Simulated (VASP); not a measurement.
Here is a VASP 6.6.1 calculation.

The input POSCAR:

```
Ni
1.0
   -1.3779765464      1.3779765464      1.3779765464
    1.3779765464     -1.3779765464      1.3779765464
    1.3779765464      1.3779765464     -1.3779765464
Ni
1
Direct
    0.0000000000      0.0000000000      0.0000000000
```

File INCAR.step1:

```
SYSTEM = Ni
  PREC = Accurate
  ENCUT = 520
  ISMEAR = -1
  SIGMA = 0.1
  LREAL = .False.
  LASPH = .True.
  NELM = 80
  NBANDS = 11
  GGA = PE
  ALGO = Normal
  EDIFF = 1E-4
  LWAVE = .True.
  LCHARG = .False.
```

The input INCAR.step2:

```
SYSTEM = Ni
  PREC = Accurate
  ENCUT = 520
  EDIFF = 1E-6
  ISMEAR = -1
  SIGMA = 0.1
  LREAL = .False.
  LASPH = .True.
  NELM = 80
  ALGO = Normal
  ISIF = 2
  LWAVE = .False.
  LCHARG = .False.
  METAGGA = R2SCAN
  LMIXTAU = .True.
  NBANDS = 11
  ISTART = 1
```

The input KPOINTS:

```
regular mesh
0
Gamma
  8 8 8
  0 0 0
```

Potentials or basis: VASP PAW PBE potentials, release 64 (Ni).

Run with:

```bash
$ cat potpaw_PBE.64/Ni/POTCAR > POTCAR
$ cp INCAR.step1 INCAR
$ mpirun -np 1 vasp_std > vasp.out
$ cp INCAR.step2 INCAR
$ mpirun -np 1 vasp_std > vasp.out
```

Problem. What does it give for the band gap on the k mesh?

Solution. Zero (band 5 reaches 9.95 eV, above the bottom of band 6 at 8.86 eV).

Problem. Estimate the pressure.

Solution. 1.1 GPa.

Caveat: the k points lie up to 0.40 Å⁻¹ apart; the PAW data sets were made with another functional, which shifts forces and pressure a little; the run has no spin polarisation. Spin polarisation is off, so any magnetic state and its effect on volume and gap are missing.

Cost: the r2SCAN single point behind this took 15 s on one MPI rank of AMD EPYC 7R43 (Zen 3). The host was shared with other jobs, which can slow a run.
